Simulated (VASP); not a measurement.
# Co (Fm-3m) in VASP: notebook

Runs on Co. Level: PBE. Tasks: single point.

Everything below comes from runs of VASP 6.6.1. Logs are shortened: lines on timing, memory, paths and dates and some standing lists are left out, and cuts for length are marked.

## Step 1: The cell of the first run

It takes space group Fm-3m (No. 225, cubic). Conventional cell: a = 3.513 Å, b = 3.513 Å, c = 3.513 Å, α = 90.00°, β = 90.00°, γ = 90.00°. Within 3.3 Å of Co (site symmetry m-3m) lie 12 Co at 2.48 Å.

This isn't the form of Co at room conditions, which is hcp.

## Step 2: Single point, PBE, collinear spin, ferromagnetic start

Input file INCAR:

```
PREC     = Accurate       # precision mode
ENCUT    = 600            # plane-wave cutoff, eV
EDIFF    = 1E-6           # SCF threshold, eV
ISMEAR   = 0              # smearing method
SIGMA    = 0.1            # smearing width, eV
LREAL    = False          # projectors in reciprocal space
LASPH    = True           # aspherical terms in the spheres
NELM     = 200            # most SCF steps
ALGO     = Normal         # electronic algorithm
ISIF     = 2              # what is computed and relaxed
LWAVE    = False          # write WAVECAR
LCHARG   = False          # write CHGCAR
ISPIN    = 2              # spin polarisation
MAGMOM   = 3              # initial moments
LORBIT   = 11             # projections on sites
LMAXMIX  = 4              # l up to which the mixer works
GGA      = PE             # functional
NBANDS   = 14             # bands
GGA_COMPAT= False
```

Input file KPOINTS:

```
regular mesh
0
Gamma
  8 8 8
```

Input file POSCAR:

```
Co
1.0
    0.0000000000      1.7566572351      1.7566572351
    1.7566572351      0.0000000000      1.7566572351
    1.7566572351      1.7566572351      0.0000000000
Co
1
Direct
    0.0000000000      0.0000000000      0.0000000000
```

Potentials or basis: VASP PAW PBE potentials, release 64 (Co).

The run is started by

```sh
$ cat potpaw_PBE.64/Co/POTCAR > POTCAR
$ mpirun -np 1 vasp_std > vasp.out
```

OUTCAR:

```text
PREC = Accurate
   ENCUT = 600
   EDIFF = 1E-6
   ISMEAR = 0
   LREAL = False
   LASPH = True
   NELM = 200
   ISIF = 2
   ISPIN = 2
   LORBIT = 11
   GGA = PE

 ion  position               nearest neighbor table
   1  0.000  0.000  0.000-

  LATTYP: Found a face centered cubic cell.
 ALAT       =     3.5133144702

  Lattice vectors:

 A1 = (   0.0000000000,   1.7566572351,   1.7566572351)
 A2 = (   1.7566572351,   0.0000000000,   1.7566572351)
 A3 = (   1.7566572351,   1.7566572351,   0.0000000000)

Analysis of symmetry for initial positions (statically):
=====================================================================
 Subroutine PRICEL returns:
 Original cell was already a primitive cell.

 Routine SETGRP: Setting up the symmetry group for a
 face centered cubic supercell.

 Subroutine GETGRP returns: Found 48 space group operations
 (whereof 48 operations were pure point group operations)
 out of a pool of 48 trial point group operations.

The static configuration has the point symmetry O_h .

Analysis of symmetry for dynamics (positions and initial velocities):
=====================================================================
 Subroutine PRICEL returns:
 Original cell was already a primitive cell.

 Routine SETGRP: Setting up the symmetry group for a
 face centered cubic supercell.

 Subroutine GETGRP returns: Found 48 space group operations
 (whereof 48 operations were pure point group operations)
 out of a pool of 48 trial point group operations.

The dynamic configuration has the point symmetry O_h .

Analysis of structural, dynamic, and magnetic symmetry:
=====================================================================
 Subroutine PRICEL returns:
 Original cell was already a primitive cell.

 Routine SETGRP: Setting up the symmetry group for a
 face centered cubic supercell.

 Subroutine GETGRP returns: Found 48 space group operations
 (whereof 48 operations were pure point group operations)
 out of a pool of 48 trial point group operations.

The overall configuration has the point symmetry O_h .

 Subroutine INISYM returns: Found 48 space group operations
 (whereof 48 operations are pure point group operations),
 and found     1 'primitive' translations

----------------------------------------------------------------------------------------

                                     Primitive cell

  volume of cell :      10.8415

  direct lattice vectors                    reciprocal lattice vectors
     0.000000000  1.756657235  1.756657235    -0.284631509  0.284631509  0.284631509
     1.756657235  0.000000000  1.756657235     0.284631509 -0.284631509  0.284631509
     1.756657235  1.756657235  0.000000000     0.284631509  0.284631509 -0.284631509

  length of vectors
     2.484288486  2.484288486  2.484288486     0.492996235  0.492996235  0.492996235

  position of ions in fractional coordinates (direct lattice)
     0.000000000  0.000000000  0.000000000

  ion indices of the primitive-cell ions
   primitive index   ion index
                 1           1

----------------------------------------------------------------------------------------

 KPOINTS: regular mesh

Automatic generation of k-mesh.
 Grid dimensions read from file:
 generate k-points for:    8    8    8

 Generating k-lattice:

  Cartesian coordinates                     Fractional coordinates (reciprocal lattice)
    -0.035578939  0.035578939  0.035578939     0.125000000  0.000000000  0.000000000
     0.035578939 -0.035578939  0.035578939     0.000000000  0.125000000  0.000000000
     0.035578939  0.035578939 -0.035578939     0.000000000  0.000000000  0.125000000

  Length of vectors
     0.061624529  0.061624529  0.061624529

  Shift w.r.t. Gamma in fractional coordinates (k-lattice)
     0.000000000  0.000000000  0.000000000

 Subroutine IBZKPT returns following result:
 ===========================================

 Found     29 irreducible k-points:

 Following reciprocal coordinates:
            Coordinates               Weight
  0.000000  0.000000  0.000000      1.000000
  0.125000  0.000000  0.000000      8.000000
  0.250000  0.000000  0.000000      8.000000
  0.375000  0.000000  0.000000      8.000000
  0.500000  0.000000  0.000000      4.000000
  0.125000  0.125000  0.000000      6.000000
[... 16 lines left out ...]
  0.500000  0.250000  0.125000     48.000000
 -0.375000  0.250000  0.125000     24.000000
 [... further k-points ...]
   k-points           NKPTS =     29   k-points in BZ     NKDIM =     29   number of bands    NBANDS=     14
   number of dos      NEDOS =    301   number of ions     NIONS =      1
   total plane-waves  NPLWV =   8000
   dimension x,y,z NGX =    20 NGY =   20 NGZ =   20
   dimension x,y,z NGXF=    40 NGYF=   40 NGZF=   40
   ions per type =               1
   NGX,Y,Z   is equivalent  to a cutoff of  13.38, 13.38, 13.38 a.u.
   NGXF,Y,Z  is equivalent  to a cutoff of  26.77, 26.77, 26.77 a.u.
 SYSTEM =  unknown system
   PREC   = accura    normal or accurate (medium, high low for compatibility)
   ISTART =      0    job   : 0-new  1-cont  2-samecut
   ICHARG =      2    charge: 1-file 2-atom 10-const
   ISPIN  =      2    spin polarized calculation?
   LNONCOLLINEAR =      F non collinear calculations
   LSORBIT =      F    spin-orbit coupling
   LASPH  =      T    aspherical Exc in radial PAW
   ENCUT  =  600.0 eV  44.10 Ry    6.64 a.u.   4.96  4.96  4.96*2*pi/ulx,y,z
   NELM   =    200;   NELMIN=  2; NELMDL= -5     # of ELM steps
   EDIFF  = 0.1E-05   stopping-criterion for ELM
   LREAL  =      F    real-space projection
   EDIFFG = 0.1E-04   stopping-criterion for IOM
   NSW    =      0    number of steps for IOM
   IBRION =     -1    ionic relax: 0-MD 1-quasi-New 2-CG
   NFREE  =      0    steps in history (QN), initial steepest desc. (CG)
   ISIF   =      2    stress and relaxation
   ISYM   =      2    0-nonsym 1-usesym 2-fastsym
   POTIM  = 0.5000    time-step for ionic-motion
   TEBEG  =    0.0;   TEEND  =   0.0 temperature during run
   PSTRESS=    0.0 pullay stress
   NELECT =       9.0000    total number of electrons
   NUPDOWN=      -1.0000    fix difference up-down
   EMIN   =  10.00;   EMAX   =-10.00  energy-range for DOS
   EFERMI =   0.00;   METHOD = LEGACY
   ISMEAR =     0;   SIGMA  =   0.10  broadening in eV -4-tet -1-fermi 0-gaus
   EFERMI_NEDOS =   21; number of points for ismear=-14 and -15
   IALGO  =     38    algorithm
   IMIX   =      4    mixing-type and parameters
     AMIX     =   0.40;   BMIX     =  1.00
     AMIX_MAG =   1.60;   BMIX_MAG =  1.00
  volume/ion in A,a.u.               =      10.84        73.16
  Fermi-wavevector in a.u.,A,eV,Ry     =   1.538599  2.907530 32.208873  2.367285
  Thomas-Fermi vector in A             =   2.644944
   LORBIT       =     11    0 simple, 1 ext, 2 COOP (PROOUT), +10 PAW based schemes
   GGA     = PE    functional components
   LHFCALC =     F    Hartree Fock is set to
   AEXX    =    0.0000 exact exchange contribution
   IVDW    =     0    specifies the selected vdW correction
   LEPSILON=     F    determine dielectric tensor
   LRPA    =     F    only Hartree local field effects (RPA)
 spin polarized calculation
 Gauss-broadening in eV      SIGMA  =   0.10
  energy-cutoff  :      600.00
  volume of cell :       10.84
 maximum number of plane-waves:       371
   NGX =  9   NGY =  9   NGZ =  9

 number of electron       8.9999996 magnetization       1.6991665

 Free energy of the ion-electron system (eV)
  ---------------------------------------------------
  ext. energy  EPLUGINS =         0.00000000
  ---------------------------------------------------
  free energy    TOTEN  =        -7.02704717 eV

  energy without entropy =       -7.02026265  energy(sigma->0) =       -7.02365491

 E-fermi :  10.3380     XC(G=0): -13.4105

 val. band max:       10.2888347412   @ k =   0.5000   0.2500   0.0000
 cond. band min:      10.3468680746   @ k =  -0.1250   0.1250   0.0000
 fundamental gap:      0.0580333335
 Fermi energy:        10.3379897103

 spin component 1

 k-point     1 :       0.0000    0.0000    0.0000
  band No.  band energies     occupation
      1       1.3290      1.00000
      2       7.6185      1.00000
      3       7.6185      1.00000
      4       7.6185      1.00000
      5       8.6178      1.00000
      6       8.6178      1.00000
      7      33.4012      0.00000
      8      37.7392      0.00000
      9      37.7392      0.00000
     10      37.7392      0.00000
     11      40.9521      0.00000
     12      40.9521      0.00000
     13      40.9521      0.00000
     14      43.4826      0.00000

 k-point     2 :       0.1250    0.0000    0.0000
  band No.  band energies     occupation
      1       1.9405      1.00000
      2       7.4626      1.00000
      3       7.7453      1.00000
      4       7.7453      1.00000
      5       8.5775      1.00000
      6       8.5775      1.00000
      7      31.1024      0.00000
      8      34.6378      0.00000
      9      36.9207      0.00000
     10      36.9207      0.00000
     11      41.7872      0.00000
     12      42.1756      0.00000
     13      42.1756      0.00000
     14      46.2428      0.00000
[... 343 lines left out ...]
      1       5.8374      1.00000
      2       6.7837      1.00000
      3       7.2270      1.00000
      4       8.2727      1.00000
      5       9.2238      1.00000
      6      11.5127      0.00000
      7      20.4793      0.00000
      8      25.9400      0.00000
      9      29.0860      0.00000
     10      36.4116      0.00000
     11      40.0743      0.00000
     12      44.5437      0.00000
     13      46.6718      0.00000
     14      47.3463      0.00000

 k-point    24 :      -0.3750    0.2500    0.1250
  band No.  band energies     occupation
      1       6.0251      1.00000
      2       6.6639      1.00000
      3       7.5805      1.00000
      4       8.1141      1.00000
      5       9.4859      1.00000
      6      13.7946      0.00000
      7      16.8380      0.00000
      8      26.3852      0.00000
      9      27.5612      0.00000
     10      35.9696      0.00000
     11      40.1338      0.00000
     12      46.3766      0.00000
     13      47.1400      0.00000
     14      50.0006      0.00000

 [... further k-points ...]

 spin component 2

 k-point     1 :       0.0000    0.0000    0.0000
  band No.  band energies     occupation
      1       1.3755      1.00000
      2       9.2159      1.00000
      3       9.2159      1.00000
      4       9.2159      1.00000
      5      10.7117      0.00000
      6      10.7117      0.00000
      7      33.1089      0.00000
      8      37.9397      0.00000
      9      37.9397      0.00000
     10      37.9397      0.00000
     11      41.2824      0.00000
     12      41.2824      0.00000
     13      41.2825      0.00000
     14      43.1507      0.00000

 k-point     2 :       0.1250    0.0000    0.0000
  band No.  band energies     occupation
      1       1.9907      1.00000
      2       9.0093      1.00000
      3       9.3618      1.00000
      4       9.3618      1.00000
      5      10.6512      0.00000
      6      10.6512      0.00000
      7      31.2569      0.00000
      8      34.5283      0.00000
      9      37.2242      0.00000
     10      37.2243      0.00000
     11      41.7194      0.00000
     12      42.3608      0.00000
     13      42.3608      0.00000
     14      47.9005      0.00000
[... 343 lines left out ...]
      1       6.5767      1.00000
      2       8.0788      1.00000
      3       8.7405      1.00000
      4      10.1270      0.99857
      5      11.0819      0.00000
      6      12.9027      0.00000
      7      21.0793      0.00000
      8      26.3262      0.00000
      9      29.4542      0.00000
     10      36.5712      0.00000
     11      40.2552      0.00000
     12      45.1940      0.00000
     13      47.1593      0.00000
     14      50.3652      0.00000

 k-point    24 :      -0.3750    0.2500    0.1250
  band No.  band energies     occupation
      1       7.0969      1.00000
      2       8.0776      1.00000
      3       8.8460      1.00000
      4       9.9858      1.00000
      5      11.3886      0.00000
      6      14.6646      0.00000
      7      17.7090      0.00000
      8      26.7433      0.00000
      9      27.9922      0.00000
     10      36.0814      0.00000
     11      40.3963      0.00000
     12      47.2292      0.00000
     13      49.7840      0.00000
     14      50.2960      0.00000

 [... further k-points ...]
[... 5 lines left out ...]
  --------------------------------------------------------------------------------------
  -------------------------------------------------------------------------------------
  Total        0.1028925      0.1028925      0.1028925     -0.0000000      0.0000000     -0.0000000
  in kB       15.2055878     15.2055878     15.2055878     -0.0000000      0.0000000     -0.0000000
  external PRESSURE =      15.2055878 kB  Pullay stress =       0.0000000 kB

 VOLUME and BASIS-vectors are now :
 -----------------------------------------------------------------------------
  energy-cutoff  :      600.00
  volume of cell :       10.84
      direct lattice vectors                 reciprocal lattice vectors
     0.000000000  1.756657235  1.756657235    -0.284631509  0.284631509  0.284631509
     1.756657235  0.000000000  1.756657235     0.284631509 -0.284631509  0.284631509
     1.756657235  1.756657235  0.000000000     0.284631509  0.284631509 -0.284631509

 POSITION                                       TOTAL-FORCE (eV/Angst)
 -----------------------------------------------------------------------------------
      0.00000      0.00000      0.00000         0.000000     -0.000000     -0.000000
 -----------------------------------------------------------------------------------
    total drift:                                0.000000      0.000000      0.000000

  FREE ENERGIE OF THE ION-ELECTRON SYSTEM (eV)
  ---------------------------------------------------
  free  energy   TOTEN  =        -7.0270471731 eV

  energy  without entropy=       -7.0202626485  energy(sigma->0) =       -7.02365491

 total charge

# of ion       s       p       d       tot
------------------------------------------
    1        0.492   0.530   7.250   8.271

 magnetization (x)

# of ion       s       p       d       tot
------------------------------------------
    1       -0.009  -0.043   1.765   1.713
```

Run time: 19 s. Hardware: 1 thread of Intel Xeon 8259CL, shared host; peak memory 0.13 GiB.

Results:

* Free energy: -7.0270 eV
* Pressure: 1.5 GPa
* Net moment: 1.70 μB per cell
* Site moments: Co +1.71 μB
* Valence electrons inside the program's atomic spheres: Co 8.27

Caveat: the k points lie up to 0.39 Å⁻¹ apart.

## Step 3: Single point, PBE, collinear spin, ferromagnetic start

Input file INCAR:

```
PREC     = Accurate       # precision mode
ENCUT    = 520            # plane-wave cutoff, eV
EDIFF    = 1E-6           # SCF threshold, eV
ISMEAR   = 0              # smearing method
SIGMA    = 0.1            # smearing width, eV
LREAL    = False          # projectors in reciprocal space
LASPH    = True           # aspherical terms in the spheres
NELM     = 150            # most SCF steps
ALGO     = Normal         # electronic algorithm
ISIF     = 2              # what is computed and relaxed
LWAVE    = False          # write WAVECAR
LCHARG   = False          # write CHGCAR
ISPIN    = 2              # spin polarisation
MAGMOM   = 1.88 1.88 1.88 1.88 1.88 1.88 1.88 1.88 # initial moments
LORBIT   = 11             # projections on sites
LMAXMIX  = 4              # l up to which the mixer works
GGA      = PE             # functional
NBANDS   = 50             # bands
```

KPOINTS is that of step 2.

Input file POSCAR:

```
Co
1.0
    0.0000000000      3.5180068302     -3.5180068302
   -3.5180068302      0.0000000000     -3.5180068302
   -3.5180068302      3.5180068302      0.0000000000
Co
8
Direct
    0.5000000000      0.5000000000      0.0000000000
    0.0000000000      0.5000000000      0.0000000000
    0.5000000000      0.0000000000      0.0000000000
    0.0000000000      0.0000000000      0.0000000000
    0.5000000000      0.5000000000      0.5000000000
    0.0000000000      0.5000000000      0.5000000000
    0.5000000000      0.0000000000      0.5000000000
    0.0000000000      0.0000000000      0.5000000000
```

Potentials or basis: VASP PAW PBE potentials, release 64 (Co).

The run is started by

```sh
$ cat potpaw_PBE.64/Co/POTCAR > POTCAR
$ mpirun -np 1 vasp_std > vasp.out
```

It took 2.9 min on 1 thread of Intel Xeon 6975P-C (Granite Rapids), shared host; peak memory 0.38 GiB.

The run converged. Its results:

| Property | Result |
| --- | --- |
| Free energy | -56.1721 eV |
| Pressure | -0.7 GPa |
| Net moment | 12.89 μB per cell |
| Site moments | Co +1.63 μB |
| Valence electrons inside the program's atomic spheres | Co 8.27 |

Levels at points of the mesh, in eV from the Fermi level:
Spin up:
| k point | band 38 | band 39 | band 40 | band 41 | band 42 | band 43 | band 44 | band 45 | band 46 | band 47 |
| --- | --- | --- | --- | --- | --- | --- | --- | --- | --- | --- |
| (0.00, 0.00, 0.00) | -0.51 | -0.51 | -0.51 | -0.51 | -0.29 | -0.29 | -0.29 | -0.29 | 2.51 | 2.51 |
| (0.50, 0.00, 0.00) | -0.70 | -0.70 | -0.70 | -0.70 | -0.70 | 2.37 | 2.37 | 2.37 | 2.37 | 2.37 |
| (0.50, 0.50, 0.00) | -1.54 | -1.28 | -1.28 | -0.51 | -0.51 | 1.02 | 1.02 | 1.02 | 1.02 | 7.95 |
Spin down:
| k point | band 26 | band 27 | band 28 | band 29 | band 30 | band 31 | band 32 | band 33 | band 34 | band 35 |
| --- | --- | --- | --- | --- | --- | --- | --- | --- | --- | --- |
| (0.00, 0.00, 0.00) | -0.33 | 0.30 | 0.30 | 1.11 | 1.11 | 1.11 | 1.11 | 1.11 | 1.11 | 1.11 |
| (0.50, 0.00, 0.00) | -0.89 | -0.11 | -0.11 | -0.11 | -0.11 | -0.11 | -0.11 | 0.37 | 0.37 | 0.37 |
| (0.50, 0.50, 0.00) | -0.29 | -0.29 | -0.29 | -0.14 | -0.14 | -0.14 | -0.14 | 0.14 | 0.14 | 0.14 |
